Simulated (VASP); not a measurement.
Write the native input for VASP 6.6.1 that does the following.

| Quantity | Value |
| --- | --- |
| Task | single point |
| Functional | LDA |
| Potentials or basis | VASP PAW LDA potentials, release 64 (H) |
| Cutoff | 400 eV |
| k mesh | 1 × 1 × 1 |
| Occupations | gaussian, width 0.01 eV |
| Spin | no spin polarisation |
| Dipole correction | no |
| Further INCAR settings | ALGO = Normal; EDIFF = 1e-06; NBANDS = 8; NELMDL = -8 |

The structure of H2 lies in POSCAR:

```
H
1.0
   11.0000000000      0.0000000000      0.0000000000
    0.0000000000     11.5000000000      0.0000000000
    0.0000000000      0.0000000000     12.0000000000
H
2
Direct
    0.4545454545      0.4782608696      0.4666567231
    0.4545454545      0.4782608696      0.5291766103
```

One way to write it, as run:

INCAR

```
PREC     = Accurate       # precision mode
ENCUT    = 400            # plane-wave cutoff, eV
EDIFF    = 1E-6           # SCF threshold, eV
ISMEAR   = 0              # smearing method
SIGMA    = 0.01           # smearing width, eV
LREAL    = F              # projectors in reciprocal space
LASPH    = T              # aspherical terms in the spheres
NELM     = 120            # most SCF steps
ALGO     = Normal         # electronic algorithm
ISIF     = 2              # what is computed and relaxed
LWAVE    = F              # write WAVECAR
LCHARG   = F              # write CHGCAR
NBANDS   = 8              # bands
GGA_COMPAT= F            
NELMDL   = -8
```

KPOINTS

```
regular mesh
0
Gamma
  1 1 1
```

Potentials or basis: VASP PAW LDA potentials, release 64 (H).

Run with:

```sh
$ cat potpaw_LDA.64/H/POTCAR > POTCAR
$ mpirun -np 1 vasp_gam > vasp.out
```

Results of the run:

The largest force is 0.546 eV/Å. The gap between the frontier levels is 10.09 eV.

Run time: 9.8 s on 1 thread of AMD EPYC 9R45 96-Core Processor (Zen 5) (shared host), peak memory 0.51 GiB.
